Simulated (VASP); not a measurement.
# KCl (Fm-3m) in VASP: a series of runs, part 2 of 2

VASP 6.6.1. Earlier steps stand in the parts before.

## (3) Single point, PBE

This run uses another cell than the first one, of 32.48 Å³/atom.

INCAR reads:

```
PREC = Accurate
ENCUT = 500
EDIFF = 1E-6
ISMEAR = 0
SIGMA = 0.02
LREAL = False
LASPH = True
NELM = 120
ALGO = Normal
ISIF = 2
LWAVE = False
LCHARG = True
GGA = PE
LELF = True
LVHAR = True
NBANDS = 15
GGA_COMPAT = False
```

KPOINTS reads:

```
Automatic mesh
0
Gamma
  6 6 6
```

POSCAR reads:

```
KCl
1.0
    0.0000000000      3.1907005834      3.1907005834
    3.1907005834      0.0000000000      3.1907005834
    3.1907005834      3.1907005834      0.0000000000
K Cl
1 1
Direct
    0.0000000000      0.0000000000      0.0000000000
    0.5000000000      0.5000000000      0.5000000000
```

Potentials or basis: VASP PAW PBE potentials, release 64 (K_sv, Cl).

Run with:

```console
$ cat potpaw_PBE.64/K_sv/POTCAR potpaw_PBE.64/Cl/POTCAR > POTCAR
$ mpirun -np 1 vasp_std > vasp.out
```

OUTCAR:

```text
PREC = Accurate
   ENCUT = 500
   EDIFF = 1E-6
   ISMEAR = 0
   LREAL = False
   LASPH = True
   NELM = 120
   ISIF = 2
   GGA = PE

 ion  position               nearest neighbor table
   1  0.000  0.000  0.000-   2 3.19   2 3.19   2 3.19   2 3.19   2 3.19   2 3.19
   2  0.500  0.500  0.500-   1 3.19   1 3.19   1 3.19   1 3.19   1 3.19   1 3.19

  LATTYP: Found a face centered cubic cell.
 ALAT       =     6.3814011668

  Lattice vectors:

 A1 = (   0.0000000000,   3.1907005834,   3.1907005834)
 A2 = (   3.1907005834,   0.0000000000,   3.1907005834)
 A3 = (   3.1907005834,   3.1907005834,   0.0000000000)

Analysis of symmetry for initial positions (statically):
=====================================================================
 Subroutine PRICEL returns:
 Original cell was already a primitive cell.

 Routine SETGRP: Setting up the symmetry group for a
 face centered cubic supercell.

 Subroutine GETGRP returns: Found 48 space group operations
 (whereof 48 operations were pure point group operations)
 out of a pool of 48 trial point group operations.

The static configuration has the point symmetry O_h .

Analysis of symmetry for dynamics (positions and initial velocities):
=====================================================================
 Subroutine PRICEL returns:
 Original cell was already a primitive cell.

 Routine SETGRP: Setting up the symmetry group for a
 face centered cubic supercell.

 Subroutine GETGRP returns: Found 48 space group operations
 (whereof 48 operations were pure point group operations)
 out of a pool of 48 trial point group operations.

The dynamic configuration has the point symmetry O_h .

 Subroutine INISYM returns: Found 48 space group operations
 (whereof 48 operations are pure point group operations),
 and found     1 'primitive' translations

----------------------------------------------------------------------------------------

                                     Primitive cell

  volume of cell :      64.9663

  direct lattice vectors                    reciprocal lattice vectors
     0.000000000  3.190700583  3.190700583    -0.156705396  0.156705396  0.156705396
     3.190700583  0.000000000  3.190700583     0.156705396 -0.156705396  0.156705396
     3.190700583  3.190700583  0.000000000     0.156705396  0.156705396 -0.156705396

  length of vectors
     4.512332039  4.512332039  4.512332039     0.271421709  0.271421709  0.271421709

  position of ions in fractional coordinates (direct lattice)
     0.000000000  0.000000000  0.000000000
     0.500000000  0.500000000  0.500000000

  ion indices of the primitive-cell ions
   primitive index   ion index
                 1           1
                 2           2

----------------------------------------------------------------------------------------

 KPOINTS: Automatic mesh

Automatic generation of k-mesh.
 Grid dimensions read from file:
 generate k-points for:    6    6    6

 Generating k-lattice:

  Cartesian coordinates                     Fractional coordinates (reciprocal lattice)
    -0.026117566  0.026117566  0.026117566     0.166666667  0.000000000  0.000000000
     0.026117566 -0.026117566  0.026117566     0.000000000  0.166666667  0.000000000
     0.026117566  0.026117566 -0.026117566     0.000000000  0.000000000  0.166666667

  Length of vectors
     0.045236951  0.045236951  0.045236951

  Shift w.r.t. Gamma in fractional coordinates (k-lattice)
     0.000000000  0.000000000  0.000000000

 Subroutine IBZKPT returns following result:
 ===========================================

 Found     16 irreducible k-points:

 Following reciprocal coordinates:
            Coordinates               Weight
  0.000000  0.000000  0.000000      1.000000
  0.166667  0.000000  0.000000      8.000000
  0.333333  0.000000  0.000000      8.000000
  0.500000  0.000000  0.000000      4.000000
  0.166667  0.166667  0.000000      6.000000
  0.333333  0.166667  0.000000     24.000000
[... 8 lines left out ...]
 -0.333333  0.333333  0.166667     24.000000
 -0.333333  0.500000  0.166667     12.000000
   k-points           NKPTS =     16   k-points in BZ     NKDIM =     16   number of bands    NBANDS=     15
   number of dos      NEDOS =    301   number of ions     NIONS =      2
   total plane-waves  NPLWV =  46656
   dimension x,y,z NGX =    36 NGY =   36 NGZ =   36
   dimension x,y,z NGXF=    72 NGYF=   72 NGZF=   72
   ions per type =               1   1
   NGX,Y,Z   is equivalent  to a cutoff of  13.26, 13.26, 13.26 a.u.
   NGXF,Y,Z  is equivalent  to a cutoff of  26.53, 26.53, 26.53 a.u.
 SYSTEM =  unknown system
   PREC   = accura    normal or accurate (medium, high low for compatibility)
   ISTART =      0    job   : 0-new  1-cont  2-samecut
   ICHARG =      2    charge: 1-file 2-atom 10-const
   ISPIN  =      1    spin polarized calculation?
   LNONCOLLINEAR =      F non collinear calculations
   LSORBIT =      F    spin-orbit coupling
   LASPH  =      T    aspherical Exc in radial PAW
   ENCUT  =  500.0 eV  36.75 Ry    6.06 a.u.   8.23  8.23  8.23*2*pi/ulx,y,z
   NELM   =    120;   NELMIN=  2; NELMDL= -5     # of ELM steps
   EDIFF  = 0.1E-05   stopping-criterion for ELM
   LREAL  =      F    real-space projection
[... 7 lines left out ...]
   TEBEG  =    0.0;   TEEND  =   0.0 temperature during run
   PSTRESS=    0.0 pullay stress
   NELECT =      16.0000    total number of electrons
   NUPDOWN=      -1.0000    fix difference up-down
   EMIN   =  10.00;   EMAX   =-10.00  energy-range for DOS
   EFERMI =   0.00;   METHOD = LEGACY
   ISMEAR =     0;   SIGMA  =   0.02  broadening in eV -4-tet -1-fermi 0-gaus
   EFERMI_NEDOS =   21; number of points for ismear=-14 and -15
   IALGO  =     38    algorithm
   IMIX   =      4    mixing-type and parameters
     AMIX     =   0.40;   BMIX     =  1.00
     AMIX_MAG =   1.60;   BMIX_MAG =  1.00
  volume/ion in A,a.u.               =      32.48       219.21
  Fermi-wavevector in a.u.,A,eV,Ry     =   1.026169  1.939178 14.327238  1.053022
  Thomas-Fermi vector in A             =   2.160047
   LORBIT       =      0    0 simple, 1 ext, 2 COOP (PROOUT), +10 PAW based schemes
   GGA     = PE    functional components
   LHFCALC =     F    Hartree Fock is set to
   AEXX    =    0.0000 exact exchange contribution
   IVDW    =     0    specifies the selected vdW correction
   LEPSILON=     F    determine dielectric tensor
   LRPA    =     F    only Hartree local field effects (RPA)
 non-spin polarized calculation
 Gauss-broadening in eV      SIGMA  =   0.02
  energy-cutoff  :      500.00
  volume of cell :       64.97
 maximum number of plane-waves:      1676
 NGX is ok and might be reduce to    36

 number of electron      15.9999998 magnetization

 Free energy of the ion-electron system (eV)
  ---------------------------------------------------
  ext. energy  EPLUGINS =         0.00000000
  ---------------------------------------------------
  free energy    TOTEN  =        -6.81078760 eV

  energy without entropy =       -6.81078760  energy(sigma->0) =       -6.81078760

 E-fermi :  -1.8136     XC(G=0):  -7.3697

 val. band max:       -2.0031912907   @ k =   0.0000   0.0000   0.0000
 cond. band min:       3.0419313606   @ k =   0.0000   0.0000   0.0000
 fundamental gap:      5.0451226512
 Fermi energy:        -1.8135537068

 k-point     1 :       0.0000    0.0000    0.0000
  band No.  band energies     occupation
      1     -29.3058      2.00000
      2     -14.0758      2.00000
      3     -12.7654      2.00000
      4     -12.7654      2.00000
      5     -12.7654      2.00000
      6      -2.0032      2.00000
      7      -2.0032      2.00000
      8      -2.0032      2.00000
      9       3.0419      0.00000
     10       6.3504      0.00000
     11       6.3504      0.00000
     12       6.3504      0.00000
     13       7.2042      0.00000
     14       7.2042      0.00000
     15      10.8262      0.00000
[... 253 lines left out ...]
 k-point    16 :      -0.3333    0.5000    0.1667
  band No.  band energies     occupation
      1     -29.2947      2.00000
      2     -14.0531      2.00000
      3     -12.8670      2.00000
      4     -12.8307      2.00000
      5     -12.7149      2.00000
      6      -2.5489      2.00000
      7      -2.3949      2.00000
      8      -2.3446      2.00000
      9       5.2378      0.00000
     10       6.7939      0.00000
     11       6.8727      0.00000
     12       7.9891      0.00000
     13       8.8023      0.00000
     14       9.5353      0.00000
     15      10.0560      0.00000

------------------------ aborting loop because EDIFF is reached ----------------------------------------

  FORCE on cell =-STRESS in cart. coord.  units (eV):
  Direction    XX          YY          ZZ          XY          YZ          ZX
  --------------------------------------------------------------------------------------
  -------------------------------------------------------------------------------------
  Total        0.0042686      0.0042686      0.0042686     -0.0000000     -0.0000000     -0.0000000
  in kB        0.1052707      0.1052707      0.1052707     -0.0000000     -0.0000000     -0.0000000
  external PRESSURE =       0.1052707 kB  Pullay stress =       0.0000000 kB

 VOLUME and BASIS-vectors are now :
 -----------------------------------------------------------------------------
  energy-cutoff  :      500.00
  volume of cell :       64.97
      direct lattice vectors                 reciprocal lattice vectors
     0.000000000  3.190700583  3.190700583    -0.156705396  0.156705396  0.156705396
     3.190700583  0.000000000  3.190700583     0.156705396 -0.156705396  0.156705396
     3.190700583  3.190700583  0.000000000     0.156705396  0.156705396 -0.156705396

 POSITION                                       TOTAL-FORCE (eV/Angst)
 -----------------------------------------------------------------------------------
      0.00000      0.00000      0.00000         0.000000      0.000000     -0.000000
      3.19070      3.19070      3.19070        -0.000000     -0.000000      0.000000
 -----------------------------------------------------------------------------------
    total drift:                                0.000000      0.000000      0.000000

  FREE ENERGIE OF THE ION-ELECTRON SYSTEM (eV)
  ---------------------------------------------------
  free  energy   TOTEN  =        -6.8107876026 eV

  energy  without entropy=       -6.8107876026  energy(sigma->0) =       -6.81078760
```

Run time: 21 s. Hardware: 1 thread of Intel Xeon 8481C, shared host; peak memory 0.2 GiB.

Results:

```
Free energy            : -6.8108 eV
Pressure               : 0.0 GPa
Band gap on the k mesh : 5.05 eV
```
